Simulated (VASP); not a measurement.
The system is V3MoS8.

```
V Mo S
1.0
     3.33801    1.92720    6.43706
    -3.33801    1.92720    6.43706
     0.00000   -3.85440    6.43706
V Mo S
3 1 8
Direct
  0.50000 0.00000 0.00000
  0.00000 0.50000 0.00000
  0.00000 0.00000 0.50000
  0.50000 0.50000 0.50000
  0.75000 0.25000 0.75000
  0.75000 0.75000 0.25000
  0.25000 0.75000 0.75000
  0.25000 0.25000 0.25000
  0.25000 0.75000 0.25000
  0.25000 0.25000 0.75000
  0.75000 0.25000 0.25000
  0.75000 0.75000 0.75000
```

| Quantity | Value |
| --- | --- |
| Program | VASP 6.6.1 |
| Task | relaxation of cell and atoms |
| Functional | PBE |
| Potentials or basis | VASP PAW PBE potentials, release 64 (V_sv, Mo_sv, S) |
| Cutoff | 600 eV |
| k mesh | 3 × 3 × 3 |
| Occupations | gaussian, width 0.1 eV |
| Spin | collinear spin, ferrimagnetic start |
| Starting moments | [2.0, -2.0, -2.0, 1.0, 0.0, 0.0, 0.0, 0.0, 0.0, 0.0, 0.0, 0.0] μB |

At the start: pressure -13.3 GPa; volume 20.70 Å³/atom.

Task: Where does the relaxation end?

Result: Over 15 steps the energy falls by 165.5 meV/atom and the volume is 19.31 Å³/atom (-6.7 %); space group R-3m (No. 166, to 0.1 Å) before and after; moment 0.00 μB per cell.

Step by step:
```
step  energy change (eV)  largest force (eV/Å)  pressure (GPa)  volume (Å³)
   1              0.0000                2.1193          -13.27       248.46
   2              0.5224                3.4565           24.72       191.73
   3             -1.8322                0.5448           -0.69       218.93
   4             -1.8351                0.5643           -0.13       218.06
   5             -1.8347                0.5835            0.25       217.48
   6             -1.9156                0.2051            0.49       216.48
   7             -1.9291                0.0318            0.71       215.84
   8             -1.9324                0.2047           -0.58       218.35
   9             -1.9337                0.1438           -0.13       217.48
  10             -1.9410                0.1218           -0.11       218.36
  11             -1.9574                0.1015            0.00       220.98
  12             -1.9688                0.2121            0.33       226.23
  13             -1.9737                0.1747            0.10       227.50
  14             -1.9808                0.1304           -0.55       231.33
  15             -1.9859                0.0334           -0.10       231.72
```

Final structure:
```yaml
crystal:
  lattice:
    - [3.18621, 1.83956, 6.58904]
    - [-3.18626, 1.83955, 6.58906]
    - [-0.00003, -3.67916, 6.58906]
  atoms:
    - { symbol: V, position: [0.50000, 0.00000, 0.00000] }
    - { symbol: V, position: [0.00000, 0.50000, 0.00000] }
    - { symbol: V, position: [0.00000, 0.00000, 0.50000] }
    - { symbol: Mo, position: [0.50000, 0.50000, 0.50000] }
    - { symbol: S, position: [0.74663, 0.23514, 0.74663] }
    - { symbol: S, position: [0.74663, 0.74663, 0.23514] }
    - { symbol: S, position: [0.23514, 0.74663, 0.74663] }
    - { symbol: S, position: [0.24104, 0.24104, 0.24104] }
    - { symbol: S, position: [0.25337, 0.76485, 0.25337] }
    - { symbol: S, position: [0.25337, 0.25337, 0.76485] }
    - { symbol: S, position: [0.76486, 0.25337, 0.25337] }
    - { symbol: S, position: [0.75896, 0.75896, 0.75896] }
```

Caveat: the k points lie up to 0.39 Å⁻¹ apart in the final cell; the moments typed at the start vanished in this run.

The PBE cell relaxation behind this (12 atoms in its input) needed 42 min of wall time on 4 MPI ranks of Intel Xeon 6975P-C (Granite Rapids). Launch command: `mpirun -np 4 vasp_std > vasp.out`. The host was shared with other jobs.
